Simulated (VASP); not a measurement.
# Ga3P3H8 in VASP: notebook

The runs below take Ga3P3H8 through single point, with PBE.

Program: VASP 6.6.1. These are calculated values, not measurements. Logs are shortened: lines on timing, memory, paths and dates and some standing lists are left out, and cuts for length are marked.

**1. The cell of the first run**

The cell holds a wire or tube with vacuum around it, 14 atoms: a = 15.500 Å, b = 15.200 Å, c = 3.893 Å, α = 90.00°, β = 90.00°, γ = 90.00°.

**2. Single point, PBE**

INCAR reads:

```
ALGO = Normal
EDIFF = 1E-7
ENCUT = 520
GGA = PE
ISIF = 2
ISMEAR = 0
LASPH = T
LCHARG = F
LREAL = F
LWAVE = F
NBANDS = 44
NELM = 60
PREC = Accurate
SIGMA = 0.05
```

KPOINTS reads:

```
k-points
0
Gamma
  1 1 9
```

POSCAR reads:

```
Ga3P3H8
1.0
   15.5000000000      0.0000000000      0.0000000000
    0.0000000000     15.2000000000      0.0000000000
    0.0000000000      0.0000000000      3.8926748904
Ga P H
3 3 8
Direct
    0.5000000000      0.5481207548      0.0000000000
    0.3744298422      0.3670328067      0.5000000000
    0.6255701578      0.3670328067      0.5000000000
    0.5000000000      0.6386647289      0.5000000000
    0.6255701578      0.4575767807      0.0000000000
    0.3744298422      0.4575767807      0.0000000000
    0.4251983777      0.6926013988      0.5000000000
    0.5748016223      0.6926013988      0.5000000000
    0.4571330443      0.3073986012      0.5000000000
    0.2917266402      0.3073986012      0.5000000000
    0.7003717800      0.5115134506      0.0000000000
    0.5428669557      0.3073986012      0.5000000000
    0.7082733598      0.3073986012      0.5000000000
    0.2996282200      0.5115134506      0.0000000000
```

Potentials or basis: VASP PAW PBE potentials, release 64 (Ga_d, P, H).

Run with:

```
> cat potpaw_PBE.64/Ga_d/POTCAR potpaw_PBE.64/P/POTCAR potpaw_PBE.64/H/POTCAR > POTCAR
> mpirun -np 1 vasp_std > vasp.out
```

OUTCAR:

```text
EDIFF = 1E-7
   ENCUT = 520
   GGA = PE
   ISIF = 2
   ISMEAR = 0
   LASPH = T
   LREAL = F
   NELM = 60
   PREC = Accurate

 ion  position               nearest neighbor table
   1  0.500  0.548  0.000-   4 2.38   4 2.38   6 2.38   5 2.38
   2  0.374  0.367  0.500-  10 1.57   9 1.57   6 2.38   6 2.38
   3  0.626  0.367  0.500-  13 1.57  12 1.57   5 2.38   5 2.38
   4  0.500  0.639  0.500-   7 1.42   8 1.42   1 2.38   1 2.38
   5  0.626  0.458  0.000-  11 1.42   3 2.38   3 2.38   1 2.38
   6  0.374  0.458  0.000-  14 1.42   2 2.38   2 2.38   1 2.38
   7  0.425  0.693  0.500-   4 1.42
   8  0.575  0.693  0.500-   4 1.42
   9  0.457  0.307  0.500-   2 1.57
  10  0.292  0.307  0.500-   2 1.57
  11  0.700  0.512  0.000-   5 1.42
  12  0.543  0.307  0.500-   3 1.57
  13  0.708  0.307  0.500-   3 1.57
  14  0.300  0.512  0.000-   6 1.42

  LATTYP: Found a simple orthorhombic cell.
 ALAT       =     3.8926748904
 B/A-ratio  =     3.9047699661
 C/A-ratio  =     3.9818377944

  Lattice vectors:

 A1 = (   0.0000000000,   0.0000000000,  -3.8926748904)
 A2 = (   0.0000000000,  15.2000000000,   0.0000000000)
 A3 = (  15.5000000000,   0.0000000000,   0.0000000000)

Analysis of symmetry for initial positions (statically):
=====================================================================
 Subroutine PRICEL returns:
 Original cell was already a primitive cell.

 Routine SETGRP: Setting up the symmetry group for a
 simple orthorhombic supercell.

 Subroutine GETGRP returns: Found  4 space group operations
 (whereof  4 operations were pure point group operations)
 out of a pool of  8 trial point group operations.

The static configuration has the point symmetry C_2v.

Analysis of symmetry for dynamics (positions and initial velocities):
=====================================================================
 Subroutine PRICEL returns:
 Original cell was already a primitive cell.

 Routine SETGRP: Setting up the symmetry group for a
 simple orthorhombic supercell.

 Subroutine GETGRP returns: Found  4 space group operations
 (whereof  4 operations were pure point group operations)
 out of a pool of  8 trial point group operations.

The dynamic configuration has the point symmetry C_2v.

 Subroutine INISYM returns: Found  4 space group operations
 (whereof  4 operations are pure point group operations),
 and found     1 'primitive' translations

----------------------------------------------------------------------------------------

                                     Primitive cell

  volume of cell :     917.1142

  direct lattice vectors                    reciprocal lattice vectors
    15.500000000  0.000000000  0.000000000     0.064516129  0.000000000  0.000000000
     0.000000000 15.200000000  0.000000000     0.000000000  0.065789474  0.000000000
     0.000000000  0.000000000  3.892674890     0.000000000  0.000000000  0.256892761

  length of vectors
    15.500000000 15.200000000  3.892674890     0.064516129  0.065789474  0.256892761

  position of ions in fractional coordinates (direct lattice)
     0.500000000  0.548120755  0.000000000
     0.374429842  0.367032807  0.500000000
     0.625570158  0.367032807  0.500000000
     0.500000000  0.638664729  0.500000000
     0.625570158  0.457576781  0.000000000
     0.374429842  0.457576781  0.000000000
     0.425198378  0.692601399  0.500000000
     0.574801622  0.692601399  0.500000000
     0.457133044  0.307398601  0.500000000
     0.291726640  0.307398601  0.500000000
     0.700371780  0.511513451  0.000000000
     0.542866956  0.307398601  0.500000000
     0.708273360  0.307398601  0.500000000
     0.299628220  0.511513451  0.000000000

  ion indices of the primitive-cell ions
   primitive index   ion index
                 1           1
                 2           2
                 3           3
                 4           4
                 5           5
                 6           6
                 7           7
                 8           8
                 9           9
                10          10
                11          11
                12          12
                13          13
                14          14

----------------------------------------------------------------------------------------

 KPOINTS: k-points

Automatic generation of k-mesh.
 Grid dimensions read from file:
 generate k-points for:    1    1    9

 Generating k-lattice:

  Cartesian coordinates                     Fractional coordinates (reciprocal lattice)
     0.064516129  0.000000000  0.000000000     1.000000000  0.000000000  0.000000000
     0.000000000  0.065789474  0.000000000     0.000000000  1.000000000  0.000000000
     0.000000000  0.000000000  0.028543640     0.000000000  0.000000000  0.111111111

  Length of vectors
     0.064516129  0.065789474  0.028543640

  Shift w.r.t. Gamma in fractional coordinates (k-lattice)
     0.000000000  0.000000000  0.000000000

 Subroutine IBZKPT returns following result:
 ===========================================

 Found      5 irreducible k-points:

 Following reciprocal coordinates:
            Coordinates               Weight
  0.000000  0.000000  0.000000      1.000000
  0.000000  0.000000  0.111111      2.000000
  0.000000  0.000000  0.222222      2.000000
  0.000000  0.000000  0.333333      2.000000
  0.000000  0.000000  0.444444      2.000000
   k-points           NKPTS =      5   k-points in BZ     NKDIM =      5   number of bands    NBANDS=     44
   number of dos      NEDOS =    301   number of ions     NIONS =     14
   total plane-waves  NPLWV = 432000
   dimension x,y,z NGX =   120 NGY =  120 NGZ =   30
   dimension x,y,z NGXF=   240 NGYF=  240 NGZF=   60
   ions per type =               3   3   8
   NGX,Y,Z   is equivalent  to a cutoff of  12.87, 13.12, 12.81 a.u.
   NGXF,Y,Z  is equivalent  to a cutoff of  25.74, 26.25, 25.62 a.u.
 SYSTEM =  unknown system
   PREC   = accura    normal or accurate (medium, high low for compatibility)
   ISTART =      0    job   : 0-new  1-cont  2-samecut
   ICHARG =      2    charge: 1-file 2-atom 10-const
   ISPIN  =      1    spin polarized calculation?
   LNONCOLLINEAR =      F non collinear calculations
   LSORBIT =      F    spin-orbit coupling
   LASPH  =      T    aspherical Exc in radial PAW
   ENCUT  =  520.0 eV  38.22 Ry    6.18 a.u.  28.82 28.26  7.24*2*pi/ulx,y,z
   NELM   =     60;   NELMIN=  2; NELMDL= -5     # of ELM steps
   EDIFF  = 0.1E-06   stopping-criterion for ELM
   LREAL  =      F    real-space projection
   EDIFFG = 0.1E-05   stopping-criterion for IOM
   NSW    =      0    number of steps for IOM
   IBRION =     -1    ionic relax: 0-MD 1-quasi-New 2-CG
   NFREE  =      0    steps in history (QN), initial steepest desc. (CG)
   ISIF   =      2    stress and relaxation
   ISYM   =      2    0-nonsym 1-usesym 2-fastsym
   POTIM  = 0.5000    time-step for ionic-motion
   TEBEG  =    0.0;   TEEND  =   0.0 temperature during run
   PSTRESS=    0.0 pullay stress
   NELECT =      62.0000    total number of electrons
   NUPDOWN=      -1.0000    fix difference up-down
   EMIN   =  10.00;   EMAX   =-10.00  energy-range for DOS
   EFERMI =   0.00;   METHOD = LEGACY
   ISMEAR =     0;   SIGMA  =   0.05  broadening in eV -4-tet -1-fermi 0-gaus
   EFERMI_NEDOS =   21; number of points for ismear=-14 and -15
   IALGO  =     38    algorithm
   IMIX   =      4    mixing-type and parameters
     AMIX     =   0.40;   BMIX     =  1.00
     AMIX_MAG =   1.60;   BMIX_MAG =  1.00
  volume/ion in A,a.u.               =      65.51       442.07
  Fermi-wavevector in a.u.,A,eV,Ry     =   0.666905  1.260269  6.051366  0.444763
  Thomas-Fermi vector in A             =   1.741350
   LORBIT       =      0    0 simple, 1 ext, 2 COOP (PROOUT), +10 PAW based schemes
   GGA     = PE    functional components
   LHFCALC =     F    Hartree Fock is set to
   AEXX    =    0.0000 exact exchange contribution
   IVDW    =     0    specifies the selected vdW correction
   LEPSILON=     F    determine dielectric tensor
   LRPA    =     F    only Hartree local field effects (RPA)
 non-spin polarized calculation
 Gauss-broadening in eV      SIGMA  =   0.05
  energy-cutoff  :      520.00
  volume of cell :      917.11
 maximum number of plane-waves:     24710
 NGX is ok and might be reduce to   120

 number of electron      61.9999991 magnetization

 Free energy of the ion-electron system (eV)
  ---------------------------------------------------
  ext. energy  EPLUGINS =         0.00000000
  ---------------------------------------------------
  free energy    TOTEN  =       -51.37776460 eV

  energy without entropy =      -51.37776460  energy(sigma->0) =      -51.37776460

 E-fermi :  -3.0963     XC(G=0):  -2.4595

 val. band max:       -3.3474998581   @ k =   0.0000   0.0000   0.4444
 cond. band min:      -1.8241041373   @ k =   0.0000   0.0000   0.0000
 fundamental gap:      1.5233957208
 Fermi energy:        -3.0963131296

 k-point     1 :       0.0000    0.0000    0.0000
  band No.  band energies     occupation
      1     -18.6472      2.00000
      2     -18.6005      2.00000
      3     -18.5643      2.00000
      4     -18.5038      2.00000
      5     -18.4881      2.00000
      6     -16.9343      2.00000
[... 35 lines left out ...]
     42       1.2638      0.00000
     43       1.3984      0.00000

 k-point     2 :       0.0000    0.0000    0.1111
  band No.  band energies     occupation
      1     -18.6505      2.00000
      2     -18.5992      2.00000
      3     -18.5638      2.00000
      4     -18.5025      2.00000
      5     -18.4898      2.00000
      6     -16.9326      2.00000
[... 35 lines left out ...]
     42       1.3809      0.00000
     43       1.4223      0.00000

 k-point     3 :       0.0000    0.0000    0.2222
  band No.  band energies     occupation
      1     -18.6629      2.00000
      2     -18.5909      2.00000
      3     -18.5625      2.00000
      4     -18.4996      2.00000
      5     -18.4942      2.00000
      6     -16.9331      2.00000
[... 35 lines left out ...]
     42       1.7265      0.00000
     43       1.8045      0.00000

 k-point     4 :       0.0000    0.0000    0.3333
  band No.  band energies     occupation
      1     -18.6794      2.00000
      2     -18.5778      2.00000
      3     -18.5610      2.00000
      4     -18.4991      2.00000
      5     -18.4971      2.00000
      6     -16.9412      2.00000
[... 35 lines left out ...]
     42       1.9992      0.00000
     43       2.2771      0.00000

 k-point     5 :       0.0000    0.0000    0.4444
  band No.  band energies     occupation
      1     -18.6903      2.00000
      2     -18.5686      2.00000
      3     -18.5600      2.00000
      4     -18.5024      2.00000
      5     -18.4957      2.00000
      6     -16.9490      2.00000
[... 35 lines left out ...]
     42       2.0349      0.00000
     43       2.3689      0.00000
 [bands above 43 left out]

------------------------ aborting loop because EDIFF is reached ----------------------------------------

  FORCE on cell =-STRESS in cart. coord.  units (eV):
  Direction    XX          YY          ZZ          XY          YZ          ZX
  --------------------------------------------------------------------------------------
  -------------------------------------------------------------------------------------
  Total        2.8371169      0.0156760      1.9567348      0.0000000      0.0000000      0.0000000
  in kB        4.9563777      0.0273856      3.4183705      0.0000000      0.0000000      0.0000000
  external PRESSURE =       2.8007113 kB  Pullay stress =       0.0000000 kB

 VOLUME and BASIS-vectors are now :
 -----------------------------------------------------------------------------
  energy-cutoff  :      520.00
  volume of cell :      917.11
      direct lattice vectors                 reciprocal lattice vectors
    15.500000000  0.000000000  0.000000000     0.064516129  0.000000000  0.000000000
     0.000000000 15.200000000  0.000000000     0.000000000  0.065789474  0.000000000
     0.000000000  0.000000000  3.892674890     0.000000000  0.000000000  0.256892761

 POSITION                                       TOTAL-FORCE (eV/Angst)
 -----------------------------------------------------------------------------------
      7.75000      8.33144      0.00000         0.000000     -0.521344     -0.000000
      5.80366      5.57890      1.94634        -0.674056     -0.926097     -0.000000
      9.69634      5.57890      1.94634         0.674056     -0.926097     -0.000000
      7.75000      9.70770      1.94634         0.000000     -0.454427     -0.000000
      9.69634      6.95517      0.00000        -0.440944      0.149011      0.000000
      5.80366      6.95517      0.00000         0.440944      0.149011     -0.000000
      6.59057     10.52754      1.94634         0.316780      0.355380     -0.000000
      8.90943     10.52754      1.94634        -0.316780      0.355380     -0.000000
      7.08556      4.67246      1.94634        -0.687580      0.359609     -0.000000
      4.52176      4.67246      1.94634        -0.374121      0.340395     -0.000000
     10.85576      7.77500      0.00000        -0.094781      0.209588     -0.000000
      8.41444      4.67246      1.94634         0.687580      0.359609     -0.000000
     10.97824      4.67246      1.94634         0.374121      0.340395     -0.000000
      4.64424      7.77500      0.00000         0.094781      0.209588     -0.000000
 -----------------------------------------------------------------------------------
    total drift:                               -0.000000     -0.000136      0.000002

  FREE ENERGIE OF THE ION-ELECTRON SYSTEM (eV)
  ---------------------------------------------------
  free  energy   TOTEN  =       -51.3777645973 eV

  energy  without entropy=      -51.3777645973  energy(sigma->0) =      -51.37776460
```

Run time: 8.5 min. Hardware: 1 thread of AMD EPYC 7R13 (Zen 3), shared host; peak memory 0.89 GiB.

Results:

```yaml
Free_energy: -51.3778 eV
Largest_force: 1.145 eV/Å
Band_gap_on_the_k_mesh: 1.52 eV (least direct gap 1.68 eV)
```

Forces in eV/Å, atoms in the order of the input:
```
Ga   0.000 -0.521  0.000
Ga  -0.674 -0.926  0.000
Ga   0.674 -0.926  0.000
P    0.000 -0.454  0.000
P   -0.441  0.149  0.000
P    0.441  0.149  0.000
H    0.317  0.355  0.000
H   -0.317  0.355  0.000
H   -0.688  0.360  0.000
H   -0.374  0.340  0.000
H   -0.095  0.210  0.000
H    0.688  0.360  0.000
H    0.374  0.340  0.000
H    0.095  0.210  0.000
```

Levels at points of the mesh, in eV from the valence-band top:
| k point | band 29 | band 30 | band 31 | band 32 | band 33 | band 34 |
| --- | --- | --- | --- | --- | --- | --- |
| (0.00, 0.00, 0.00) | -1.11 | -1.05 | -0.15 | 1.52 | 2.32 | 2.49 |

**3. Single point, PBE**

This run uses another cell than the first one.

INCAR reads:

```
SYSTEM = Ga3P3H8
ALGO = Normal
EDIFF = 1E-6
ENCUT = 520
GGA = PE
ISIF = 2
ISMEAR = 0
LASPH = .TRUE.
LCHARG = .TRUE.
LELF = .TRUE.
LREAL = .FALSE.
LVHAR = .TRUE.
LWAVE = .FALSE.
NBANDS = 44
NELM = 60
PREC = Accurate
SIGMA = 0.05
```

KPOINTS reads:

```
k-points
0
G
  1 1 9
  0 0 0
```

POSCAR reads:

```
Ga3P3H8
1.0
   15.5000000000      0.0000000000      0.0000000000
    0.0000000000     15.2000000000      0.0000000000
    0.0000000000      0.0000000000      3.9707603917
Ga P H
3 3 8
Direct
    0.5000000000      0.5277194192      0.0000000000
    0.3380398169      0.3651002433      0.5000000000
    0.6619601831      0.3651002433      0.5000000000
    0.5000000000      0.6191417841      0.5000000000
    0.6307347915      0.4518304172      0.0000000000
    0.3692652085      0.4518304172      0.0000000000
    0.4302832380      0.6798892972      0.5000000000
    0.5697167620      0.6798892972      0.5000000000
    0.4049936590      0.2888108908      0.5000000000
    0.2379732669      0.3537379624      0.5000000000
    0.6892791711      0.5241149685      0.0000000000
    0.5950063410      0.2888108908      0.5000000000
    0.7620267331      0.3537379624      0.5000000000
    0.3107208289      0.5241149685      0.0000000000
```

Potentials or basis: VASP PAW PBE potentials, release 64 (Ga_d, P, H).

Run with:

```
> cat potpaw_PBE.64/Ga_d/POTCAR potpaw_PBE.64/P/POTCAR potpaw_PBE.64/H/POTCAR > POTCAR
> mpirun -np 1 vasp_std > vasp.out
```

Wall time 9.6 min (1 thread of AMD EPYC 7R13 (Zen 3), shared host); peak memory 0.88 GiB.

Results (log left out):

- Free energy: -52.3595 eV
- Largest force: 0.056 eV/Å
- Band gap on the k mesh: 2.68 eV

Forces on the atoms (eV/Å):
```
Ga   0.000 -0.013  0.000
Ga  -0.004 -0.031  0.000
Ga   0.004 -0.031  0.000
P    0.000  0.049  0.000
P    0.021  0.052  0.000
P   -0.021  0.052  0.000
H    0.023 -0.025  0.000
H   -0.023 -0.025  0.000
H    0.000  0.004  0.000
H    0.004  0.009  0.000
H   -0.026 -0.026  0.000
H    0.000  0.004  0.000
H   -0.004  0.009  0.000
H    0.026 -0.026  0.000
```

Levels at points of the mesh, in eV from the valence-band top:
| k point | band 27 | band 28 | band 29 | band 30 | band 31 | band 32 | band 33 | band 34 | band 35 | band 36 |
| --- | --- | --- | --- | --- | --- | --- | --- | --- | --- | --- |
| (0.00, 0.00, 0.00) | -1.01 | -0.86 | -0.66 | -0.08 | 0.00 | 2.68 | 3.47 | 3.55 | 4.21 | 4.40 |
